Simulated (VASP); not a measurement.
# AlGa3N4 (Pm) in VASP: a series of runs

The runs below take AlGa3N4 through single point, with PBEsol.

All numbers are computed with VASP 6.6.1; they aren't measurements. Logs are shortened: lines on timing, memory, paths and dates and some standing lists are left out, and cuts for length are marked.

### 1 The cell of the first run

The structure is monoclinic, space group Pm (No. 6). The conventional cell has a = 5.478 Å, b = 3.165 Å, c = 9.985 Å, α = 90.00°, β = 90.04°, γ = 90.00°. Al (site symmetry m) has 4 N at 1.89 to 1.90 Å within 2.5 Å. Al (site symmetry m) has 4 N at 1.89 to 1.90 Å within 2.5 Å. Ga (site symmetry m) has 4 N at 1.65 to 1.94 Å within 2.2 Å. Within 2.6 Å of Ga (site symmetry m) lie 4 N at 1.94 to 1.95 Å. Ga (site symmetry m) has 4 N at 1.66 to 1.94 Å within 2.2 Å. Ga (site symmetry m) has 4 N at 1.94 to 1.96 Å within 2.6 Å. Within 2.6 Å of Ga (site symmetry m) lie 4 N at 1.95 to 1.96 Å. Ga (site symmetry m) has 4 N at 1.95 to 1.96 Å within 2.6 Å.

### 2 Single point, PBEsol (the distance across one plane changed)

The input, INCAR:

```
SYSTEM = AlGa3N4
  ALGO = Normal
  EDIFF = 1E-6
  ENCUT = 520
  GGA = PS
  ISIF = 2
  ISMEAR = 0
  LASPH = .True.
  LCHARG = .False.
  LREAL = Auto
  LWAVE = .False.
  NBANDS = 76
  NELM = 60
  PREC = Accurate
  SIGMA = 0.05
```

The input, KPOINTS:

```
k-points
0
Gamma
  8 5 3
  0 0 0
```

The input, POSCAR:

```
AlGa3N4
1.0
    0.0000000000     -3.1649847989      0.0000000000
    0.0035856878      0.0000000000     -5.4784941327
    9.9847024556      0.0000000000      0.0000466584
Al Ga N
2 6 8
Direct
    0.5000000000      0.3326122841      0.8710601366
    0.5000000000      0.3326300763      0.3560371520
    0.5000000000      0.6650770426      0.0977599647
    0.5000000000      0.6650592505      0.6127829494
    0.0000000000      0.1684396242      0.0977139640
    0.0000000000      0.1684218320      0.6127369486
    0.0000000000      0.8338071846      0.3556551897
    0.0000000000      0.8337893924      0.8706781744
    0.5000000000      0.6598703741      0.9323815187
    0.5000000000      0.6598881663      0.4173585340
    0.0000000000      0.1735917666      0.9313397435
    0.0000000000      0.1736095588      0.4163167588
    0.0000000000      0.8337781769      0.1602461257
    0.0000000000      0.8337603847      0.6752691104
    0.5000000000      0.3326977667      0.1658025580
    0.5000000000      0.3326799745      0.6808255426
```

Potentials or basis: VASP PAW PBE potentials, release 64 (Al, Ga_d, N).

Command:

```
> cat potpaw_PBE.64/Al/POTCAR potpaw_PBE.64/Ga_d/POTCAR potpaw_PBE.64/N/POTCAR > POTCAR
> mpirun -np 1 vasp_std > vasp.out
```

OUTCAR:

```text
SYSTEM = AlGa3N4
   EDIFF = 1E-6
   ENCUT = 520
   GGA = PS
   ISIF = 2
   ISMEAR = 0
   LASPH = .True.
   LREAL = Auto
   NELM = 60
   PREC = Accurate

 ion  position               nearest neighbor table
   1  0.500  0.333  0.871-   9 1.89  16 1.90  11 1.90  11 1.90   5 2.90   5 2.90   3 2.91
   2  0.500  0.333  0.356-  10 1.89  15 1.90  12 1.90  12 1.90
   3  0.500  0.665  0.098-   9 1.65  13 1.94  13 1.94  15 1.94   1 2.91   8 2.91   8 2.91
   4  0.500  0.665  0.613-  14 1.94  14 1.94  16 1.94  10 1.95
   5  0.000  0.168  0.098-  11 1.66  13 1.94  15 1.94  15 1.94   1 2.90   1 2.90   8 2.92
   6  0.000  0.168  0.613-  14 1.94  16 1.94  16 1.94  12 1.96
   7  0.000  0.834  0.356-  10 1.95  10 1.95  13 1.95  12 1.96
   8  0.000  0.834  0.871-   9 1.95   9 1.95  14 1.95  11 1.96   3 2.91   3 2.91   5 2.92
   9  0.500  0.660  0.932-   3 1.65   1 1.89   8 1.95   8 1.95
  10  0.500  0.660  0.417-   2 1.89   7 1.95   7 1.95   4 1.95
  11  0.000  0.174  0.931-   5 1.66   1 1.90   1 1.90   8 1.96
  12  0.000  0.174  0.416-   2 1.90   2 1.90   7 1.96   6 1.96
  13  0.000  0.834  0.160-   3 1.94   3 1.94   5 1.94   7 1.95
  14  0.000  0.834  0.675-   4 1.94   4 1.94   6 1.94   8 1.95
  15  0.500  0.333  0.166-   2 1.90   3 1.94   5 1.94   5 1.94
  16  0.500  0.333  0.681-   1 1.90   4 1.94   6 1.94   6 1.94

  LATTYP: Found a simple monoclinic cell.
 ALAT       =     5.4784953061
 B/A-ratio  =     0.5777105979
 C/A-ratio  =     1.8225264234
 COS(beta)  =    -0.0006498293

  Lattice vectors:

 A1 = (   0.0035856878,   0.0000000000,  -5.4784941327)
 A2 = (   0.0000000000,  -3.1649847989,   0.0000000000)
 A3 = (  -9.9847024556,   0.0000000000,  -0.0000466584)

Analysis of symmetry for initial positions (statically):
=====================================================================
 Subroutine PRICEL returns:
 Original cell was already a primitive cell.

 Routine SETGRP: Setting up the symmetry group for a
 simple monoclinic supercell.

 Subroutine GETGRP returns: Found  2 space group operations
 (whereof  2 operations were pure point group operations)
 out of a pool of  4 trial point group operations.

The static configuration has the point symmetry C_1h.

Analysis of symmetry for dynamics (positions and initial velocities):
=====================================================================
 Subroutine PRICEL returns:
 Original cell was already a primitive cell.

 Routine SETGRP: Setting up the symmetry group for a
 simple monoclinic supercell.

 Subroutine GETGRP returns: Found  2 space group operations
 (whereof  2 operations were pure point group operations)
 out of a pool of  4 trial point group operations.

The dynamic configuration has the point symmetry C_1h.

 Subroutine INISYM returns: Found  2 space group operations
 (whereof  2 operations are pure point group operations),
 and found     1 'primitive' translations

----------------------------------------------------------------------------------------

                                     Primitive cell

  volume of cell :     173.1283

  direct lattice vectors                    reciprocal lattice vectors
     0.000000000 -3.164984799  0.000000000     0.000000000 -0.315957284  0.000000000
     0.003585688  0.000000000 -5.478494133     0.000000853  0.000000000 -0.182531910
     9.984702456  0.000000000  0.000046658     0.100153210  0.000000000  0.000065551

  length of vectors
     3.164984799  5.478495306  9.984702456     0.315957284  0.182531910  0.100153231

  position of ions in fractional coordinates (direct lattice)
     0.500000000  0.332612284  0.871060137
     0.500000000  0.332630076  0.356037152
     0.500000000  0.665077043  0.097759965
     0.500000000  0.665059251  0.612782949
     0.000000000  0.168439624  0.097713964
     0.000000000  0.168421832  0.612736949
[... 8 lines left out ...]
     0.500000000  0.332697767  0.165802558
     0.500000000  0.332679975  0.680825543

  ion indices of the primitive-cell ions
   primitive index   ion index
                 1           1
                 2           2
                 3           3
                 4           4
                 5           5
                 6           6
[... 8 lines left out ...]
                15          15
                16          16

----------------------------------------------------------------------------------------

 KPOINTS: k-points

Automatic generation of k-mesh.
 Grid dimensions read from file:
 generate k-points for:    8    5    3

 Generating k-lattice:

  Cartesian coordinates                     Fractional coordinates (reciprocal lattice)
     0.000000000 -0.039494660  0.000000000     0.125000000  0.000000000  0.000000000
     0.000000171  0.000000000 -0.036506382     0.000000000  0.200000000  0.000000000
     0.033384403  0.000000000  0.000021850     0.000000000  0.000000000  0.333333333

  Length of vectors
     0.039494660  0.036506382  0.033384410

  Shift w.r.t. Gamma in fractional coordinates (k-lattice)
     0.000000000  0.000000000  0.000000000

 Subroutine IBZKPT returns following result:
 ===========================================

 Found     40 irreducible k-points:

 Following reciprocal coordinates:
            Coordinates               Weight
  0.000000  0.000000  0.000000      1.000000
  0.125000  0.000000  0.000000      2.000000
  0.250000  0.000000  0.000000      2.000000
  0.375000  0.000000  0.000000      2.000000
  0.500000  0.000000  0.000000      1.000000
  0.000000  0.200000 -0.000000      2.000000
[... 16 lines left out ...]
  0.250000  0.200000  0.333333      4.000000
  0.375000  0.200000  0.333333      4.000000
 [... further k-points ...]
   k-points           NKPTS =     40   k-points in BZ     NKDIM =     40   number of bands    NBANDS=     76
   number of dos      NEDOS =    301   number of ions     NIONS =     16
   total plane-waves  NPLWV =  80640
   dimension x,y,z NGX =    24 NGY =   42 NGZ =   80
   dimension x,y,z NGXF=    48 NGYF=   84 NGZF=  160
   ions per type =               2   6   8
   NGX,Y,Z   is equivalent  to a cutoff of  12.61, 12.74, 13.32 a.u.
   NGXF,Y,Z  is equivalent  to a cutoff of  25.21, 25.49, 26.64 a.u.
 SYSTEM =  AlGa3N4
   PREC   = accura    normal or accurate (medium, high low for compatibility)
   ISTART =      0    job   : 0-new  1-cont  2-samecut
   ICHARG =      2    charge: 1-file 2-atom 10-const
   ISPIN  =      1    spin polarized calculation?
   LNONCOLLINEAR =      F non collinear calculations
   LSORBIT =      F    spin-orbit coupling
   LASPH  =      T    aspherical Exc in radial PAW
   ENCUT  =  520.0 eV  38.22 Ry    6.18 a.u.   5.88 10.19 18.56*2*pi/ulx,y,z
   NELM   =     60;   NELMIN=  2; NELMDL= -5     # of ELM steps
   EDIFF  = 0.1E-05   stopping-criterion for ELM
   LREAL  =      T    real-space projection
   EDIFFG = 0.1E-04   stopping-criterion for IOM
   NSW    =      0    number of steps for IOM
[... 5 lines left out ...]
   TEBEG  =    0.0;   TEEND  =   0.0 temperature during run
   PSTRESS=    0.0 pullay stress
   NELECT =     124.0000    total number of electrons
   NUPDOWN=      -1.0000    fix difference up-down
   EMIN   =  10.00;   EMAX   =-10.00  energy-range for DOS
   EFERMI =   0.00;   METHOD = LEGACY
   ISMEAR =     0;   SIGMA  =   0.05  broadening in eV -4-tet -1-fermi 0-gaus
   EFERMI_NEDOS =   21; number of points for ismear=-14 and -15
   IALGO  =     38    algorithm
   IMIX   =      4    mixing-type and parameters
     AMIX     =   0.40;   BMIX     =  1.00
     AMIX_MAG =   1.60;   BMIX_MAG =  1.00
  volume/ion in A,a.u.               =      10.82        73.02
  Fermi-wavevector in a.u.,A,eV,Ry     =   1.464736  2.767950 29.190647  2.145452
  Thomas-Fermi vector in A             =   2.580677
   LORBIT       =      0    0 simple, 1 ext, 2 COOP (PROOUT), +10 PAW based schemes
   GGA     = PS    functional components
   LHFCALC =     F    Hartree Fock is set to
   AEXX    =    0.0000 exact exchange contribution
   IVDW    =     0    specifies the selected vdW correction
   LEPSILON=     F    determine dielectric tensor
   LRPA    =     F    only Hartree local field effects (RPA)
 non-spin polarized calculation
 Gauss-broadening in eV      SIGMA  =   0.05
  energy-cutoff  :      520.00
  volume of cell :      173.13
 maximum number of plane-waves:      4702
 NGX is ok and might be reduce to    24

 number of electron     123.9999939 magnetization

 Free energy of the ion-electron system (eV)
  ---------------------------------------------------
  ext. energy  EPLUGINS =         0.00000000
  ---------------------------------------------------
  free energy    TOTEN  =      -108.10684830 eV

  energy without entropy =     -108.10684830  energy(sigma->0) =     -108.10684830

 E-fermi :   6.2801     XC(G=0): -11.8776

 val. band max:        5.9924825511   @ k =   0.0000   0.0000   0.0000
 cond. band min:       8.3211882324   @ k =   0.0000   0.0000   0.0000
 fundamental gap:      2.3287056812
 Fermi energy:         6.2800683413

 k-point     1 :       0.0000    0.0000    0.0000
  band No.  band energies     occupation
      1     -10.9500      2.00000
      2     -10.0319      2.00000
      3      -9.7426      2.00000
      4      -9.3763      2.00000
      5      -9.0890      2.00000
      6      -8.9198      2.00000
[... 66 lines left out ...]
     73      14.1369      0.00000
     74      14.4086      0.00000

 k-point     2 :       0.1250    0.0000    0.0000
  band No.  band energies     occupation
      1     -10.8480      2.00000
      2     -10.0068      2.00000
      3      -9.6568      2.00000
      4      -9.2937      2.00000
      5      -9.0611      2.00000
      6      -8.8860      2.00000
[... 66 lines left out ...]
     73      14.0158      0.00000
     74      14.1405      0.00000

 k-point     3 :       0.2500    0.0000    0.0000
  band No.  band energies     occupation
      1     -10.5888      2.00000
      2      -9.9535      2.00000
      3      -9.4591      2.00000
      4      -9.0913      2.00000
      5      -9.0015      2.00000
      6      -8.8072      2.00000
[... 1606 lines left out ...]
     73      13.5910      0.00000
     74      13.7836      0.00000

 k-point    24 :       0.3750    0.2000    0.3333
  band No.  band energies     occupation
      1     -10.2822      2.00000
      2      -9.9264      2.00000
      3      -9.2799      2.00000
      4      -8.9712      2.00000
      5      -8.8598      2.00000
      6      -8.7434      2.00000
[... 66 lines left out ...]
     73      13.4112      0.00000
     74      13.7620      0.00000

 [... further k-points ...]

 [bands above 74 left out]

------------------------ aborting loop because EDIFF is reached ----------------------------------------

  FORCE on cell =-STRESS in cart. coord.  units (eV):
  Direction    XX          YY          ZZ          XY          YZ          ZX
  --------------------------------------------------------------------------------------
  -------------------------------------------------------------------------------------
  Total       28.2850642      1.7271691      1.7259194      0.0000000      0.0000000     -0.0089334
  in kB      261.7578970     15.9837061     15.9721413      0.0000000      0.0000000     -0.0826720
  external PRESSURE =      97.9045815 kB  Pullay stress =       0.0000000 kB

 VOLUME and BASIS-vectors are now :
 -----------------------------------------------------------------------------
  energy-cutoff  :      520.00
  volume of cell :      173.13
      direct lattice vectors                 reciprocal lattice vectors
     0.000000000 -3.164984799  0.000000000     0.000000000 -0.315957284  0.000000000
     0.003585688  0.000000000 -5.478494133     0.000000853  0.000000000 -0.182531910
     9.984702456  0.000000000  0.000046658     0.100153210  0.000000000  0.000065551

 POSITION                                       TOTAL-FORCE (eV/Angst)
 -----------------------------------------------------------------------------------
      8.69847     -1.58249     -1.82217        -0.931618      0.000000     -0.019046
      3.55612     -1.58249     -1.82230        -0.292642      0.000000      0.000681
      0.97849     -1.58249     -3.64362         7.908236      0.000000     -0.117323
      6.12084     -1.58249     -3.64349        -0.293045      0.000000      0.024723
      0.97625      0.00000     -0.92279         7.545548      0.000000      0.116329
      6.11860      0.00000     -0.92267        -0.285405      0.000000     -0.019671
[... 8 lines left out ...]
      1.65668     -1.58249     -1.82268         0.644456      0.000000      0.010372
      6.79903     -1.58249     -1.82255         0.287470      0.000000      0.003032
 -----------------------------------------------------------------------------------
    total drift:                                0.008416     -0.000000     -0.000047

  FREE ENERGIE OF THE ION-ELECTRON SYSTEM (eV)
  ---------------------------------------------------
  free  energy   TOTEN  =      -108.1068482997 eV

  energy  without entropy=     -108.1068482997  energy(sigma->0) =     -108.10684830
```

It took 15 min on 1 thread of Intel Xeon Platinum 8375C at 2.90GHz (Ice Lake), shared host; peak memory 0.46 GiB.

What came out:

| Item | Value |
| --- | --- |
| Free energy | -108.1068 eV |
| Pressure | 9.8 GPa |
| Largest force | 7.909 eV/Å |
| Band gap on the k mesh | 2.33 eV |

Forces on the atoms (eV/Å):
```
Al  -0.932  0.000 -0.019
Al  -0.293  0.000  0.001
Ga   7.908  0.000 -0.117
Ga  -0.293  0.000  0.025
Ga   7.546  0.000  0.116
Ga  -0.285  0.000 -0.020
Ga  -0.301  0.000 -0.002
Ga  -1.063  0.000  0.018
N   -7.604  0.000  0.115
N    0.293  0.000 -0.010
N   -7.226  0.000 -0.111
N    0.292  0.000  0.007
N    0.724  0.000 -0.011
N    0.301  0.000 -0.005
N    0.644  0.000  0.010
N    0.287  0.000  0.003
```

Stress tensor (GPa, compression positive):
```
26.18  0.00 -0.01
 0.00  1.60  0.00
-0.01  0.00  1.60
```

Levels at points of the mesh, in eV from the valence-band top:
```tsv
k point	band 59	band 60	band 61	band 62	band 63	band 64	band 65	band 66
(0.00, 0.00, 0.00)	-0.53	-0.22	-0.02	0.00	2.33	4.01	4.18	4.37
(0.50, 0.00, 0.00)	-1.72	-1.69	-1.55	-1.39	5.21	5.25	5.74	5.89
```

Caveat: the cell differs from its parent crystal (the distance across one plane changed); the stress differs along the axes, from 2 to 26 GPa; the PAW data sets were made with another functional, which shifts forces and pressure a little.

(Continued in part 2 of 3.)

The gap in the log of VASP goes by the Fermi energy; the results here count the filled bands.